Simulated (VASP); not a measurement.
# Al3BiO3 (P4/mmm) in VASP: single point with PBE

Aim: the single point of Al3BiO3 with PBE.

Program: VASP 6.6.1. These are calculated values, not measurements. Logs are shortened: lines on timing, memory, paths and dates and some standing lists are left out, and cuts for length are marked.

## Step 1: The cell of the first run

It takes space group P4/mmm (No. 123, tetragonal). Conventional cell: a = 3.985 Å, b = 3.985 Å, c = 8.488 Å, α = 90.00°, β = 90.00°, γ = 90.00°. Within 3.7 Å of Al (site symmetry 4/mmm) lie 4 Bi at 2.82 Å. Al (site symmetry 4mm) has 8 O at 2.35 to 3.08 Å and 1 Al at 2.48 Å and 1 Bi at 3.00 Å within 3.1 Å. Bi (site symmetry 4/mmm) has 6 Al at 2.82 to 3.00 Å within 3.7 Å. Within 2.6 Å of O (site symmetry mmm) lie 2 O at 1.99 Å and 4 Al at 2.35 Å. Within 2.6 Å of O (site symmetry 4/mmm) lie 4 O at 1.99 Å.

The cell was generated, and may not be a known phase.

## Step 2: Single point, PBE

Contents of INCAR:

```
SYSTEM = Al3BiO3
PREC     = Accurate       ! precision mode
ENCUT    = 600            ! plane-wave cutoff, eV
EDIFF    = 1E-6           ! SCF threshold, eV
ISMEAR   = 0              ! smearing method
SIGMA    = 0.15           ! smearing width, eV
LREAL    = .False.        ! projectors in reciprocal space
LASPH    = .True.         ! aspherical terms in the spheres
NELM     = 120            ! most SCF steps
ALGO     = Normal         ! electronic algorithm
ISIF     = 2              ! what is computed and relaxed
LWAVE    = .False.        ! write WAVECAR
LCHARG   = .False.        ! write CHGCAR
GGA      = PE             ! functional
NBANDS   = 30             ! bands
GGA_COMPAT= .False.
```

Contents of KPOINTS:

```
Automatic mesh
0
Gamma
  3 3 2
  0 0 0
```

Contents of POSCAR:

```
Al3BiO3
1.0
    3.9849389694      0.0000000000      0.0000000000
    0.0000000000      3.9849389694      0.0000000000
    0.0000000000      0.0000000000      8.4880839056
Al Bi O
3 1 3
Direct
    0.0000000000      0.0000000000      0.5000000000
    0.5000000000      0.5000000000      0.8537912387
    0.5000000000      0.5000000000      0.1462087613
    0.5000000000      0.5000000000      0.5000000000
    0.0000000000      0.5000000000      0.0000000000
    0.5000000000      0.0000000000      0.0000000000
    0.0000000000      0.0000000000      0.0000000000
```

Potentials or basis: VASP PAW PBE potentials, release 64 (Al, Bi_d, O).

Started as:

```console
cat potpaw_PBE.64/Al/POTCAR potpaw_PBE.64/Bi_d/POTCAR potpaw_PBE.64/O/POTCAR > POTCAR
mpirun -np 1 vasp_std > vasp.out
```

OUTCAR:

```text
SYSTEM = Al3BiO3
   PREC = Accurate
   ENCUT = 600
   EDIFF = 1E-6
   ISMEAR = 0
   LREAL = .False.
   LASPH = .True.
   NELM = 120
   ISIF = 2
   GGA = PE

 ion  position               nearest neighbor table
   1  0.000  0.000  0.500-   4 2.82   4 2.82   4 2.82   4 2.82
   2  0.500  0.500  0.854-   5 2.35   6 2.35   6 2.35   5 2.35   3 2.48   4 3.00
   3  0.500  0.500  0.146-   5 2.35   6 2.35   6 2.35   5 2.35   2 2.48   4 3.00
   4  0.500  0.500  0.500-   1 2.82   1 2.82   1 2.82   1 2.82   3 3.00   2 3.00
   5  0.000  0.500  0.000-   2 2.35   3 2.35   2 2.35   3 2.35
   6  0.500  0.000  0.000-   2 2.35   3 2.35   2 2.35   3 2.35
   7  0.000  0.000  0.000-

  LATTYP: Found a simple tetragonal cell.
 ALAT       =     3.9849389694
 C/A-ratio  =     2.1300411301

  Lattice vectors:

 A1 = (   3.9849389694,   0.0000000000,   0.0000000000)
 A2 = (   0.0000000000,   3.9849389694,   0.0000000000)
 A3 = (   0.0000000000,   0.0000000000,   8.4880839056)

Analysis of symmetry for initial positions (statically):
=====================================================================
 Subroutine PRICEL returns:
 Original cell was already a primitive cell.

 Routine SETGRP: Setting up the symmetry group for a
 simple tetragonal supercell.

 Subroutine GETGRP returns: Found 16 space group operations
 (whereof 16 operations were pure point group operations)
 out of a pool of 16 trial point group operations.

The static configuration has the point symmetry D_4h.

Analysis of symmetry for dynamics (positions and initial velocities):
=====================================================================
 Subroutine PRICEL returns:
 Original cell was already a primitive cell.

 Routine SETGRP: Setting up the symmetry group for a
 simple tetragonal supercell.

 Subroutine GETGRP returns: Found 16 space group operations
 (whereof 16 operations were pure point group operations)
 out of a pool of 16 trial point group operations.

The dynamic configuration has the point symmetry D_4h.

 Subroutine INISYM returns: Found 16 space group operations
 (whereof 16 operations are pure point group operations),
 and found     1 'primitive' translations

----------------------------------------------------------------------------------------

                                     Primitive cell

  volume of cell :     134.7886

  direct lattice vectors                    reciprocal lattice vectors
     3.984938969  0.000000000  0.000000000     0.250944872  0.000000000  0.000000000
     0.000000000  3.984938969  0.000000000     0.000000000  0.250944872  0.000000000
     0.000000000  0.000000000  8.488083906     0.000000000  0.000000000  0.117812219

  length of vectors
     3.984938969  3.984938969  8.488083906     0.250944872  0.250944872  0.117812219

  position of ions in fractional coordinates (direct lattice)
     0.000000000  0.000000000  0.500000000
     0.500000000  0.500000000  0.853791239
     0.500000000  0.500000000  0.146208761
     0.500000000  0.500000000  0.500000000
     0.000000000  0.500000000  0.000000000
     0.500000000  0.000000000  0.000000000
     0.000000000  0.000000000  0.000000000

  ion indices of the primitive-cell ions
   primitive index   ion index
                 1           1
                 2           2
                 3           3
                 4           4
                 5           5
                 6           6
                 7           7

----------------------------------------------------------------------------------------

 KPOINTS: Automatic mesh

Automatic generation of k-mesh.
 Grid dimensions read from file:
 generate k-points for:    3    3    2

 Generating k-lattice:

  Cartesian coordinates                     Fractional coordinates (reciprocal lattice)
     0.083648291  0.000000000  0.000000000     0.333333333  0.000000000  0.000000000
     0.000000000  0.083648291  0.000000000     0.000000000  0.333333333  0.000000000
     0.000000000  0.000000000  0.058906110     0.000000000  0.000000000  0.500000000

  Length of vectors
     0.083648291  0.083648291  0.058906110

  Shift w.r.t. Gamma in fractional coordinates (k-lattice)
     0.000000000  0.000000000  0.000000000

 Subroutine IBZKPT returns following result:
 ===========================================

 Found      6 irreducible k-points:

 Following reciprocal coordinates:
            Coordinates               Weight
  0.000000  0.000000  0.000000      1.000000
  0.333333  0.000000  0.000000      4.000000
  0.333333  0.333333  0.000000      4.000000
  0.000000  0.000000  0.500000      1.000000
  0.333333  0.000000  0.500000      4.000000
  0.333333  0.333333  0.500000      4.000000
   k-points           NKPTS =      6   k-points in BZ     NKDIM =      6   number of bands    NBANDS=     30
   number of dos      NEDOS =    301   number of ions     NIONS =      7
   total plane-waves  NPLWV =  71680
   dimension x,y,z NGX =    32 NGY =   32 NGZ =   70
   dimension x,y,z NGXF=    64 NGYF=   64 NGZF=  140
   ions per type =               3   1   3
   NGX,Y,Z   is equivalent  to a cutoff of  13.35, 13.35, 13.71 a.u.
   NGXF,Y,Z  is equivalent  to a cutoff of  26.70, 26.70, 27.42 a.u.
 SYSTEM =  Al3BiO3
   PREC   = accura    normal or accurate (medium, high low for compatibility)
   ISTART =      0    job   : 0-new  1-cont  2-samecut
   ICHARG =      2    charge: 1-file 2-atom 10-const
   ISPIN  =      1    spin polarized calculation?
   LNONCOLLINEAR =      F non collinear calculations
   LSORBIT =      F    spin-orbit coupling
   LASPH  =      T    aspherical Exc in radial PAW
   ENCUT  =  600.0 eV  44.10 Ry    6.64 a.u.   7.96  7.96 16.95*2*pi/ulx,y,z
   NELM   =    120;   NELMIN=  2; NELMDL= -5     # of ELM steps
   EDIFF  = 0.1E-05   stopping-criterion for ELM
   LREAL  =      F    real-space projection
   EDIFFG = 0.1E-04   stopping-criterion for IOM
   NSW    =      0    number of steps for IOM
   IBRION =     -1    ionic relax: 0-MD 1-quasi-New 2-CG
   NFREE  =      0    steps in history (QN), initial steepest desc. (CG)
   ISIF   =      2    stress and relaxation
   ISYM   =      2    0-nonsym 1-usesym 2-fastsym
   POTIM  = 0.5000    time-step for ionic-motion
   TEBEG  =    0.0;   TEEND  =   0.0 temperature during run
   PSTRESS=    0.0 pullay stress
   NELECT =      42.0000    total number of electrons
   NUPDOWN=      -1.0000    fix difference up-down
   EMIN   =  10.00;   EMAX   =-10.00  energy-range for DOS
   EFERMI =   0.00;   METHOD = LEGACY
   ISMEAR =     0;   SIGMA  =   0.15  broadening in eV -4-tet -1-fermi 0-gaus
   EFERMI_NEDOS =   21; number of points for ismear=-14 and -15
   IALGO  =     38    algorithm
   IMIX   =      4    mixing-type and parameters
     AMIX     =   0.40;   BMIX     =  1.00
     AMIX_MAG =   1.60;   BMIX_MAG =  1.00
  volume/ion in A,a.u.               =      19.26       129.94
  Fermi-wavevector in a.u.,A,eV,Ry     =   1.109874  2.097357 16.759926  1.231820
  Thomas-Fermi vector in A             =   2.246419
   LORBIT       =      0    0 simple, 1 ext, 2 COOP (PROOUT), +10 PAW based schemes
   GGA     = PE    functional components
   LHFCALC =     F    Hartree Fock is set to
   AEXX    =    0.0000 exact exchange contribution
   IVDW    =     0    specifies the selected vdW correction
   LEPSILON=     F    determine dielectric tensor
   LRPA    =     F    only Hartree local field effects (RPA)
 non-spin polarized calculation
 Gauss-broadening in eV      SIGMA  =   0.15
  energy-cutoff  :      600.00
  volume of cell :      134.79
 maximum number of plane-waves:      4528
 NGX is ok and might be reduce to    32

 number of electron      41.9999990 magnetization

 Free energy of the ion-electron system (eV)
  ---------------------------------------------------
  ext. energy  EPLUGINS =         0.00000000
  ---------------------------------------------------
  free energy    TOTEN  =       -27.61782859 eV

  energy without entropy =      -27.48001156  energy(sigma->0) =      -27.54892008

 E-fermi :   4.4349     XC(G=0):  -9.1467

 val. band max:        4.4276442023   @ k =   0.3333   0.0000   0.5000
 cond. band min:       4.4567927103   @ k =   0.3333   0.3333   0.0000
 fundamental gap:      0.0291485081
 Fermi energy:         4.4348799423

 k-point     1 :       0.0000    0.0000    0.0000
  band No.  band energies     occupation
      1     -17.9989      2.00000
      2     -17.9223      2.00000
      3     -17.9223      2.00000
      4     -17.8811      2.00000
      5     -17.8768      2.00000
      6     -15.8077      2.00000
[... 22 lines left out ...]
     29       8.6426      0.00000
     30      10.5498      0.00000

 k-point     2 :       0.3333    0.0000    0.0000
  band No.  band energies     occupation
      1     -17.9887      2.00000
      2     -17.9316      2.00000
      3     -17.9213      2.00000
      4     -17.8881      2.00000
      5     -17.8541      2.00000
      6     -15.3067      2.00000
[... 22 lines left out ...]
     29       9.2326      0.00000
     30       9.4416      0.00000

 k-point     3 :       0.3333    0.3333    0.0000
  band No.  band energies     occupation
      1     -17.9767      2.00000
      2     -17.9306      2.00000
      3     -17.9305      2.00000
      4     -17.9038      2.00000
      5     -17.8299      2.00000
      6     -14.7828      2.00000
[... 22 lines left out ...]
     29       8.1050      0.00000
     30       9.0123      0.00000

 k-point     4 :       0.0000    0.0000    0.5000
  band No.  band energies     occupation
      1     -17.9988      2.00000
      2     -17.9223      2.00000
      3     -17.9223      2.00000
      4     -17.8811      2.00000
      5     -17.8768      2.00000
      6     -15.8077      2.00000
[... 22 lines left out ...]
     29       9.2819      0.00000
     30       9.5876      0.00000

 k-point     5 :       0.3333    0.0000    0.5000
  band No.  band energies     occupation
      1     -17.9887      2.00000
      2     -17.9316      2.00000
      3     -17.9213      2.00000
      4     -17.8881      2.00000
      5     -17.8541      2.00000
      6     -15.3067      2.00000
[... 22 lines left out ...]
     29       9.4537      0.00000
     30       9.5627      0.00000

 k-point     6 :       0.3333    0.3333    0.5000
  band No.  band energies     occupation
      1     -17.9767      2.00000
      2     -17.9306      2.00000
      3     -17.9305      2.00000
      4     -17.9038      2.00000
      5     -17.8299      2.00000
      6     -14.7829      2.00000
[... 22 lines left out ...]
     29       8.9802      0.00000
     30       9.6953      0.00000

------------------------ aborting loop because EDIFF is reached ----------------------------------------

  FORCE on cell =-STRESS in cart. coord.  units (eV):
  Direction    XX          YY          ZZ          XY          YZ          ZX
  --------------------------------------------------------------------------------------
  -------------------------------------------------------------------------------------
  Total       -0.0227773     -0.0227773      0.1633823      0.0000000      0.0000000      0.0000000
  in kB       -0.2707446     -0.2707446      1.9420595      0.0000000      0.0000000      0.0000000
  external PRESSURE =       0.4668568 kB  Pullay stress =       0.0000000 kB

 VOLUME and BASIS-vectors are now :
 -----------------------------------------------------------------------------
  energy-cutoff  :      600.00
  volume of cell :      134.79
      direct lattice vectors                 reciprocal lattice vectors
     3.984938969  0.000000000  0.000000000     0.250944872  0.000000000  0.000000000
     0.000000000  3.984938969  0.000000000     0.000000000  0.250944872  0.000000000
     0.000000000  0.000000000  8.488083906     0.000000000  0.000000000  0.117812219

 POSITION                                       TOTAL-FORCE (eV/Angst)
 -----------------------------------------------------------------------------------
      0.00000      0.00000      4.24404        -0.000000      0.000000      0.000000
      1.99247      1.99247      7.24705        -0.000000     -0.000000      0.045702
      1.99247      1.99247      1.24103         0.000000     -0.000000     -0.045702
      1.99247      1.99247      4.24404        -0.000000      0.000000      0.000000
      0.00000      1.99247      0.00000        -0.000000      0.000000      0.000000
      1.99247      0.00000      0.00000        -0.000000      0.000000      0.000000
      0.00000      0.00000      0.00000        -0.000000      0.000000      0.000000
 -----------------------------------------------------------------------------------
    total drift:                                0.000000      0.000000     -0.000000

  FREE ENERGIE OF THE ION-ELECTRON SYSTEM (eV)
  ---------------------------------------------------
  free  energy   TOTEN  =       -27.6178285925 eV

  energy  without entropy=      -27.4800115614  energy(sigma->0) =      -27.54892008
```

It took 49 s on 1 thread of Intel Xeon 8481C, shared host; peak memory 0.26 GiB.

Results:

```
Free energy            : -27.6178 eV
Pressure               : 0.0 GPa
Largest force          : 0.046 eV/Å
Band gap on the k mesh : zero (bands 21 and 22 overlap by 0.15 eV)
```

Forces in eV/Å, atoms in the order of the input:
```
Al   0.000  0.000  0.000
Al   0.000  0.000  0.046
Al   0.000  0.000 -0.046
Bi   0.000  0.000  0.000
O    0.000  0.000  0.000
O    0.000  0.000  0.000
O    0.000  0.000  0.000
```

Caveat: the k points lie up to 0.53 Å⁻¹ apart; spin-orbit coupling is left out, which moves the levels of the heavy elements.

The gap in the log of VASP goes by the Fermi energy; the results here count the filled bands.